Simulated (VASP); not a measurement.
# MnO2 (P-3m1) in VASP: a series of runs

Runs on MnO2. Level: LDA. Tasks: single point.

Program: VASP 6.6.1. These are calculated values, not measurements. Logs are shortened: lines on timing, memory, paths and dates and some standing lists are left out, and cuts for length are marked.

## Step 1: The cell of the first run

It takes space group P-3m1 (No. 164, trigonal). The conventional cell has a = 2.913 Å, b = 2.913 Å, c = 4.692 Å, α = 90.00°, β = 90.00°, γ = 120.00°. Within 2.6 Å of Mn (site symmetry -3m) lie 6 O at 1.94 Å. Within 2.6 Å of O (site symmetry 3m) lie 3 Mn at 1.94 Å and 3 O at 2.56 Å.

## Step 2: Single point, LDA, collinear spin, ferromagnetic start (11.49 Å³/atom)

The input, INCAR:

```
SYSTEM = MnO2
PREC     = Accurate       ! precision mode
ENCUT    = 520            ! plane-wave cutoff, eV
EDIFF    = 1E-7           ! SCF threshold, eV
ISMEAR   = -1             ! smearing method
SIGMA    = 0.03           ! smearing width, eV
LREAL    = .False.        ! projectors in reciprocal space
LASPH    = .True.         ! aspherical terms in the spheres
NELM     = 150            ! most SCF steps
ALGO     = Normal         ! electronic algorithm
ISIF     = 2              ! what is computed and relaxed
LWAVE    = .False.        ! write WAVECAR
LCHARG   = .False.        ! write CHGCAR
ISPIN    = 2              ! spin polarisation
MAGMOM   = 4 0 0          ! initial moments
LORBIT   = 11             ! projections on sites
LMAXMIX  = 4              ! l up to which the mixer works
GGA      = CA             ! functional
NBANDS   = 24             ! bands
```

The input, KPOINTS:

```
regular mesh
0
Gamma
  11 11 6
  0 0 0
```

The input, POSCAR:

```
MnO2
1.0
    2.9126037410      0.0000000000      0.0000000000
   -1.4563018705      2.5223888309      0.0000000000
    0.0000000000      0.0000000000      4.6916199912
Mn O
1 2
Direct
    0.0000000000      0.0000000000      0.5000000000
    0.6666666667      0.3333333333      0.2937074300
    0.3333333333      0.6666666667      0.7062925700
```

Potentials or basis: VASP PAW LDA potentials, release 64 (Mn_pv, O).

Run with:

```
> cat potpaw_LDA.64/Mn_pv/POTCAR potpaw_LDA.64/O/POTCAR > POTCAR
> mpirun -np 1 vasp_std > vasp.out
```

OUTCAR:

```text
SYSTEM = MnO2
   PREC = Accurate
   ENCUT = 520
   EDIFF = 1E-7
   ISMEAR = -1
   LREAL = .False.
   LASPH = .True.
   NELM = 150
   ISIF = 2
   ISPIN = 2
   LORBIT = 11
   GGA = CA

 ion  position               nearest neighbor table
   1  0.000  0.000  0.500-   2 1.94   3 1.94   2 1.94   3 1.94   2 1.94   3 1.94
   2  0.667  0.333  0.294-   1 1.94   1 1.94   1 1.94
   3  0.333  0.667  0.706-   1 1.94   1 1.94   1 1.94

  LATTYP: Found a hexagonal cell.
 ALAT       =     2.9126037410
 C/A-ratio  =     1.6107992739

  Lattice vectors:

 A1 = (   2.9126037410,   0.0000000000,   0.0000000000)
 A2 = (  -1.4563018705,   2.5223888309,   0.0000000000)
 A3 = (   0.0000000000,   0.0000000000,   4.6916199912)

Analysis of symmetry for initial positions (statically):
=====================================================================
 Subroutine PRICEL returns:
 Original cell was already a primitive cell.

 Routine SETGRP: Setting up the symmetry group for a
 hexagonal supercell.

 Subroutine GETGRP returns: Found 12 space group operations
 (whereof 12 operations were pure point group operations)
 out of a pool of 24 trial point group operations.

The static configuration has the point symmetry D_3d.

Analysis of symmetry for dynamics (positions and initial velocities):
=====================================================================
 Subroutine PRICEL returns:
 Original cell was already a primitive cell.

 Routine SETGRP: Setting up the symmetry group for a
 hexagonal supercell.

 Subroutine GETGRP returns: Found 12 space group operations
 (whereof 12 operations were pure point group operations)
 out of a pool of 24 trial point group operations.

The dynamic configuration has the point symmetry D_3d.

Analysis of structural, dynamic, and magnetic symmetry:
=====================================================================
 Subroutine PRICEL returns:
 Original cell was already a primitive cell.

 Routine SETGRP: Setting up the symmetry group for a
 hexagonal supercell.

 Subroutine GETGRP returns: Found 12 space group operations
 (whereof 12 operations were pure point group operations)
 out of a pool of 24 trial point group operations.

The overall configuration has the point symmetry D_3d.

 Subroutine INISYM returns: Found 12 space group operations
 (whereof 12 operations are pure point group operations),
 and found     1 'primitive' translations

[... 120 lines left out ...]
   LORBIT       =     11    0 simple, 1 ext, 2 COOP (PROOUT), +10 PAW based schemes
   GGA     = CA    functional components
   LHFCALC =     F    Hartree Fock is set to
   AEXX    =    0.0000 exact exchange contribution
   IVDW    =     0    specifies the selected vdW correction
   LEPSILON=     F    determine dielectric tensor
   LRPA    =     F    only Hartree local field effects (RPA)
 spin polarized calculation
  energy-cutoff  :      520.00
  volume of cell :       34.47
 maximum number of plane-waves:       966
 NGX is ok and might be reduce to    24

 number of electron      24.9999996 magnetization       2.9999809

 Free energy of the ion-electron system (eV)
  ---------------------------------------------------
  ext. energy  EPLUGINS =         0.00000000
  ---------------------------------------------------
  free energy    TOTEN  =       -25.96429297 eV

  energy without entropy =      -25.96429095  energy(sigma->0) =      -25.96429196

 E-fermi :   2.6800     XC(G=0): -11.1351

 val. band max:        2.4136975082   @ k =   0.0909  -0.0000   0.5000
 cond. band min:       2.9329122017   @ k =   0.0000   0.0000   0.5000
 fundamental gap:      0.5192146935
 Fermi energy:         2.6800143237

 spin component 1

 k-point     1 :       0.0000    0.0000    0.0000
  band No.  band energies     occupation
      1     -47.4011      1.00000
      2     -47.4011      1.00000
      3     -47.3658      1.00000
      4     -16.6128      1.00000
      5     -14.4395      1.00000
      6      -3.5520      1.00000
[... 637 lines left out ...]
     23      22.3608      0.00000
     24      24.7002      0.00000

 [... further k-points ...]

 spin component 2

 k-point     1 :       0.0000    0.0000    0.0000
  band No.  band energies     occupation
      1     -44.5676      1.00000
      2     -44.5676      1.00000
      3     -44.4056      1.00000
      4     -16.4481      1.00000
      5     -14.3187      1.00000
      6      -2.8329      1.00000
[... 637 lines left out ...]
     23      23.0009      0.00000
     24      24.8280      0.00000

 [... further k-points ...]

------------------------ aborting loop because EDIFF is reached ----------------------------------------

  FORCE on cell =-STRESS in cart. coord.  units (eV):
  Direction    XX          YY          ZZ          XY          YZ          ZX
  --------------------------------------------------------------------------------------
  -------------------------------------------------------------------------------------
  Total       -4.2775216     -4.2775216     -2.6716310      0.0000000     -0.0000000      0.0000000
  in kB     -198.8321148   -198.8321148   -124.1854696      0.0000000     -0.0000000      0.0000000
  external PRESSURE =    -173.9498997 kB  Pullay stress =       0.0000000 kB

 VOLUME and BASIS-vectors are now :
 -----------------------------------------------------------------------------
  energy-cutoff  :      520.00
  volume of cell :       34.47
      direct lattice vectors                 reciprocal lattice vectors
     2.912603741  0.000000000  0.000000000     0.343335410  0.198224791  0.000000000
    -1.456301870  2.522388831  0.000000000     0.000000000  0.396449583  0.000000000
     0.000000000  0.000000000  4.691619991     0.000000000  0.000000000  0.213145993

 POSITION                                       TOTAL-FORCE (eV/Angst)
 -----------------------------------------------------------------------------------
      0.00000      0.00000      2.34581        -0.000000      0.000000      0.000000
      1.45630      0.84080      1.37796         0.000000     -0.000000      1.207211
     -0.00000      1.68159      3.31366        -0.000000      0.000000     -1.207211
 -----------------------------------------------------------------------------------
    total drift:                               -0.000000      0.000000      0.000000

  FREE ENERGIE OF THE ION-ELECTRON SYSTEM (eV)
  ---------------------------------------------------
  free  energy   TOTEN  =       -25.9642929680 eV

  energy  without entropy=      -25.9642909490  energy(sigma->0) =      -25.96429196

 total charge

# of ion       s       p       d       tot
------------------------------------------
    1        0.336   6.421   4.895  11.651
    2        1.570   3.356   0.000   4.926
    3        1.570   3.356   0.000   4.926
--------------------------------------------------
tot          3.475  13.133   4.895  21.502

 magnetization (x)

# of ion       s       p       d       tot
------------------------------------------
    1        0.029   0.033   2.776   2.838
    2        0.004   0.031   0.000   0.035
    3        0.004   0.031   0.000   0.035
--------------------------------------------------
tot          0.036   0.096   2.776   2.908
```

Wall time 62 s (1 thread of AMD EPYC 9R45 (Zen 5), shared host); peak memory 0.19 GiB.

What came out:

```
Free energy                                           : -25.9643 eV
Pressure                                              : -17.4 GPa
Largest force                                         : 1.207 eV/Å
Band gap on the k mesh                                : 0.52 eV (least direct gap 0.57 eV)
Net moment                                            : 3.00 μB per cell
Site moments                                          : Mn +2.84; O +0.04 μB
Valence electrons inside the program's atomic spheres : Mn 11.65; O 4.93
```

Forces in eV/Å, atoms in the order of the input:
```
Mn   0.000  0.000  0.000
O    0.000  0.000  1.207
O    0.000  0.000 -1.207
```

Stress tensor (GPa, compression positive):
```
-19.88   0.00   0.00
  0.00 -19.88   0.00
  0.00   0.00 -12.42
```

Caveat: the stress differs along the axes, from -20 to -12 GPa; a cell with one magnetic atom can't hold antiferromagnetic order, which such compounds often take; forces of over 1 eV/Å act on the atoms, so gaps and moduli don't describe the material at rest.

(Part 1 of 2 ends here.)
